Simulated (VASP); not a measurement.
# Si5PdW2 (P4mm) in VASP: single point with PBE

Aim: the single point of Si5PdW2 with PBE.

Program: VASP 6.6.1. These are calculated values, not measurements. Logs are shortened: lines on timing, memory, paths and dates and some standing lists are left out, and cuts for length are marked.

### Step 1. The cell of the first run

The structure is tetragonal, space group P4mm (No. 99). The conventional cell has a = 5.051 Å, b = 5.051 Å, c = 4.604 Å, α = 90.00°, β = 90.00°, γ = 90.00°. Si (site symmetry m) has 2 Pd at 2.40 to 3.50 Å and 10 Si at 2.51 to 3.59 Å and 4 W at 2.54 to 3.32 Å within 3.6 Å. Within 3.4 Å of Si (site symmetry 4mm) lie 8 Si at 2.58 to 3.26 Å and 4 W at 2.69 Å. Within 3.2 Å of Pd (site symmetry 4mm) lie 4 Si at 2.40 Å and 4 W at 2.80 Å. Within 3.4 Å of W (site symmetry 2mm) lie 10 Si at 2.54 to 3.32 Å and 2 Pd at 2.80 Å.

The cell was generated, and may not be a known phase.

### Step 2. Single point, PBE

INCAR reads:

```
PREC = Accurate
ENCUT = 500
EDIFF = 1E-6
ISMEAR = 0
SIGMA = 0.2
LREAL = False
LASPH = True
NELM = 120
ALGO = Normal
ISIF = 2
LWAVE = False
LCHARG = False
GGA = PE
NBANDS = 39
GGA_COMPAT = False
```

KPOINTS reads:

```
regular mesh
0
Gamma
  4 4 3
```

POSCAR reads:

```
Si5PdW2
1.0
    5.0512013054      0.0000000000      0.0000000000
    0.0000000000      5.0512013054      0.0000000000
    0.0000000000      0.0000000000      4.6044254241
Si Pd W
5 1 2
Direct
    0.2487094691      0.2487094691      0.9808638742
    0.7512905309      0.7512905309      0.9808638742
    0.7512905309      0.2487094691      0.9808638742
    0.2487094691      0.7512905309      0.9808638742
    0.0000000000      0.0000000000      0.5741354997
    0.5000000000      0.5000000000      0.6333688556
    0.5000000000      0.0000000000      0.3727182739
    0.0000000000      0.5000000000      0.3727182739
```

Potentials or basis: VASP PAW PBE potentials, release 64 (Si, Pd, W_sv).

Run with:

```console
> cat potpaw_PBE.64/Si/POTCAR potpaw_PBE.64/Pd/POTCAR potpaw_PBE.64/W_sv/POTCAR > POTCAR
> mpirun -np 1 vasp_std > vasp.out
```

OUTCAR:

```text
PREC = Accurate
   ENCUT = 500
   EDIFF = 1E-6
   ISMEAR = 0
   LREAL = False
   LASPH = True
   NELM = 120
   ISIF = 2
   GGA = PE

 ion  position               nearest neighbor table
   1  0.249  0.249  0.981-   6 2.40   4 2.51   3 2.51   4 2.54   3 2.54   7 2.54   8 2.54   5 2.58

   2  0.751  0.751  0.981-   6 2.40   4 2.51   3 2.51   3 2.54   4 2.54   7 2.54   8 2.54   5 2.58

   3  0.751  0.249  0.981-   6 2.40   2 2.51   1 2.51   2 2.54   1 2.54   8 2.54   7 2.54   5 2.58
[... 7 lines left out ...]
   7  0.500  0.000  0.373-   1 2.54   2 2.54   3 2.54   4 2.54   5 2.69   5 2.69   6 2.80   6 2.80

   8  0.000  0.500  0.373-   1 2.54   2 2.54   3 2.54   4 2.54   5 2.69   5 2.69   6 2.80   6 2.80

  LATTYP: Found a simple tetragonal cell.
 ALAT       =     5.0512013054
 C/A-ratio  =     0.9115505690

  Lattice vectors:

 A1 = (   5.0512013054,   0.0000000000,   0.0000000000)
 A2 = (   0.0000000000,   5.0512013054,   0.0000000000)
 A3 = (   0.0000000000,   0.0000000000,   4.6044254241)

Analysis of symmetry for initial positions (statically):
=====================================================================
 Subroutine PRICEL returns:
 Original cell was already a primitive cell.

 Routine SETGRP: Setting up the symmetry group for a
 simple tetragonal supercell.

 Subroutine GETGRP returns: Found  8 space group operations
 (whereof  8 operations were pure point group operations)
 out of a pool of 16 trial point group operations.

The static configuration has the point symmetry C_4v.

Analysis of symmetry for dynamics (positions and initial velocities):
=====================================================================
 Subroutine PRICEL returns:
 Original cell was already a primitive cell.

 Routine SETGRP: Setting up the symmetry group for a
 simple tetragonal supercell.

 Subroutine GETGRP returns: Found  8 space group operations
 (whereof  8 operations were pure point group operations)
 out of a pool of 16 trial point group operations.

The dynamic configuration has the point symmetry C_4v.

 Subroutine INISYM returns: Found  8 space group operations
 (whereof  8 operations are pure point group operations),
[... 94 lines left out ...]
   NELM   =    120;   NELMIN=  2; NELMDL= -5     # of ELM steps
   EDIFF  = 0.1E-05   stopping-criterion for ELM
   LREAL  =      F    real-space projection
   EDIFFG = 0.1E-04   stopping-criterion for IOM
   NSW    =      0    number of steps for IOM
   IBRION =     -1    ionic relax: 0-MD 1-quasi-New 2-CG
   NFREE  =      0    steps in history (QN), initial steepest desc. (CG)
   ISIF   =      2    stress and relaxation
   ISYM   =      2    0-nonsym 1-usesym 2-fastsym
   POTIM  = 0.5000    time-step for ionic-motion
   TEBEG  =    0.0;   TEEND  =   0.0 temperature during run
   PSTRESS=    0.0 pullay stress
   NELECT =      58.0000    total number of electrons
   NUPDOWN=      -1.0000    fix difference up-down
   EMIN   =  10.00;   EMAX   =-10.00  energy-range for DOS
   EFERMI =   0.00;   METHOD = LEGACY
   ISMEAR =     0;   SIGMA  =   0.20  broadening in eV -4-tet -1-fermi 0-gaus
   EFERMI_NEDOS =   21; number of points for ismear=-14 and -15
   IALGO  =     38    algorithm
   IMIX   =      4    mixing-type and parameters
     AMIX     =   0.40;   BMIX     =  1.00
     AMIX_MAG =   1.60;   BMIX_MAG =  1.00
  volume/ion in A,a.u.               =      14.69        99.10
  Fermi-wavevector in a.u.,A,eV,Ry     =   1.293886  2.445089 22.778059  1.674140
  Thomas-Fermi vector in A             =   2.425503
   LORBIT       =      0    0 simple, 1 ext, 2 COOP (PROOUT), +10 PAW based schemes
   GGA     = PE    functional components
   LHFCALC =     F    Hartree Fock is set to
   AEXX    =    0.0000 exact exchange contribution
   IVDW    =     0    specifies the selected vdW correction
   LEPSILON=     F    determine dielectric tensor
   LRPA    =     F    only Hartree local field effects (RPA)
 non-spin polarized calculation
 Gauss-broadening in eV      SIGMA  =   0.20
  energy-cutoff  :      500.00
  volume of cell :      117.48
 maximum number of plane-waves:      3005
 NGX is ok and might be reduce to    40

 number of electron      57.9999994 magnetization

 Free energy of the ion-electron system (eV)
  ---------------------------------------------------
  ext. energy  EPLUGINS =         0.00000000
  ---------------------------------------------------
  free energy    TOTEN  =       -57.16986891 eV

  energy without entropy =      -57.10192199  energy(sigma->0) =      -57.13589545

 E-fermi :  10.8634     XC(G=0): -12.0745

 val. band max:       10.8548464167   @ k =   0.2500   0.0000   0.3333
 cond. band min:      10.9124008226   @ k =   0.5000   0.2500   0.0000
 fundamental gap:      0.0575544059
 Fermi energy:        10.8633578253

 k-point     1 :       0.0000    0.0000    0.0000
  band No.  band energies     occupation
      1     -63.2711      2.00000
      2     -63.2682      2.00000
      3     -27.5828      2.00000
      4     -27.5828      2.00000
      5     -27.5532      2.00000
      6     -27.5396      2.00000
[... 493 lines left out ...]
     38      14.2135      0.00000
     39      14.4874      0.00000

------------------------ aborting loop because EDIFF is reached ----------------------------------------

  FORCE on cell =-STRESS in cart. coord.  units (eV):
  Direction    XX          YY          ZZ          XY          YZ          ZX
  --------------------------------------------------------------------------------------
  -------------------------------------------------------------------------------------
  Total        0.0089816      0.0089816      0.0593013      0.0000000      0.0000000      0.0000000
  in kB        0.1224897      0.1224897      0.8087421      0.0000000      0.0000000      0.0000000
  external PRESSURE =       0.3512405 kB  Pullay stress =       0.0000000 kB

 VOLUME and BASIS-vectors are now :
 -----------------------------------------------------------------------------
  energy-cutoff  :      500.00
  volume of cell :      117.48
      direct lattice vectors                 reciprocal lattice vectors
     5.051201305  0.000000000  0.000000000     0.197972708  0.000000000  0.000000000
     0.000000000  5.051201305  0.000000000     0.000000000  0.197972708  0.000000000
     0.000000000  0.000000000  4.604425424     0.000000000  0.000000000  0.217182364

 POSITION                                       TOTAL-FORCE (eV/Angst)
 -----------------------------------------------------------------------------------
      1.25628      1.25628      4.51631        -0.018799     -0.018799      0.030201
      3.79492      3.79492      4.51631         0.018799      0.018799      0.030201
      3.79492      1.25628      4.51631         0.018799     -0.018799      0.030201
      1.25628      3.79492      4.51631        -0.018799      0.018799      0.030201
      0.00000      0.00000      2.64356        -0.000000     -0.000000      0.001859
      2.52560      2.52560      2.91630        -0.000000     -0.000000     -0.009985
      2.52560      0.00000      1.71615        -0.000000     -0.000000     -0.056339
      0.00000      2.52560      1.71615        -0.000000     -0.000000     -0.056339
 -----------------------------------------------------------------------------------
    total drift:                               -0.000000      0.000000      0.000917

  FREE ENERGIE OF THE ION-ELECTRON SYSTEM (eV)
  ---------------------------------------------------
  free  energy   TOTEN  =       -57.1698689137 eV

  energy  without entropy=      -57.1019219889  energy(sigma->0) =      -57.13589545
```

OSZICAR:

```text
N       E                     dE             d eps       ncg     rms          rms(c)
DAV:   1     0.475220047126E+03    0.47522E+03   -0.29271E+04  1016   0.143E+03
DAV:   2    -0.329191069849E+02   -0.50814E+03   -0.49091E+03  1006   0.391E+02
DAV:   3    -0.597848760072E+02   -0.26866E+02   -0.26000E+02  1177   0.824E+01
DAV:   4    -0.603407808951E+02   -0.55590E+00   -0.55317E+00  1139   0.116E+01
DAV:   5    -0.603498112482E+02   -0.90304E-02   -0.90272E-02  1133   0.162E+00    0.307E+01
DAV:   6    -0.579076940882E+02    0.24421E+01   -0.20060E+01  1149   0.278E+01    0.107E+01
DAV:   7    -0.573178207929E+02    0.58987E+00   -0.40373E+00  1118   0.152E+01    0.723E+00
DAV:   8    -0.571978043773E+02    0.12002E+00   -0.58604E-01  1146   0.571E+00    0.223E+00
DAV:   9    -0.571719461450E+02    0.25858E-01   -0.10472E-01  1195   0.207E+00    0.565E-01
DAV:  10    -0.571700848229E+02    0.18613E-02   -0.11273E-02  1138   0.795E-01    0.357E-01
DAV:  11    -0.571699334764E+02    0.15135E-03   -0.22987E-03  1139   0.329E-01    0.127E-01
DAV:  12    -0.571698706922E+02    0.62784E-04   -0.44947E-04  1130   0.127E-01    0.546E-02
DAV:  13    -0.571698688310E+02    0.18613E-05   -0.27779E-05  1092   0.358E-02    0.165E-02
DAV:  14    -0.571698689137E+02   -0.82697E-07   -0.38733E-06   987   0.125E-02
   1 F= -.57169869E+02 E0= -.57135895E+02  d E =-.679469E-01
```

It took 65 s on 1 thread of Intel Xeon (Emerald Rapids), shared host; peak memory 0.25 GiB.

Results:

| Item | Value |
| --- | --- |
| Free energy | -57.1699 eV |
| Pressure | 0.0 GPa |
| Largest force | 0.056 eV/Å |
| Band gap on the k mesh | zero (bands 29 and 30 overlap by 0.77 eV) |

Forces in eV/Å, atoms in the order of the input:
```
Si  -0.019 -0.019  0.030
Si   0.019  0.019  0.030
Si   0.019 -0.019  0.030
Si  -0.019  0.019  0.030
Si   0.000  0.000  0.002
Pd   0.000  0.000 -0.010
W    0.000  0.000 -0.056
W    0.000  0.000 -0.056
```

Levels at points of the mesh, in eV from the Fermi level:
| k point | band 26 | band 27 | band 28 | band 29 | band 30 | band 31 | band 32 | band 33 |
| --- | --- | --- | --- | --- | --- | --- | --- | --- |
| (0.00, 0.00, 0.00) | -2.57 | -0.76 | -0.76 | -0.14 | 0.16 | 1.10 | 1.24 | 1.30 |
| (0.50, 0.00, 0.00) | -2.25 | -2.18 | -1.51 | -0.37 | 0.24 | 0.37 | 1.47 | 1.78 |
| (0.50, 0.50, 0.00) | -1.85 | -1.83 | -1.83 | -0.30 | 0.64 | 0.95 | 0.95 | 1.20 |

Caveat: the k points lie up to 0.45 Å⁻¹ apart, too coarse for converged energies and pressures of a metal; spin-orbit coupling is left out, which moves the levels of the heavy elements.

The gap in the log of VASP goes by the Fermi energy; the results here count the filled bands.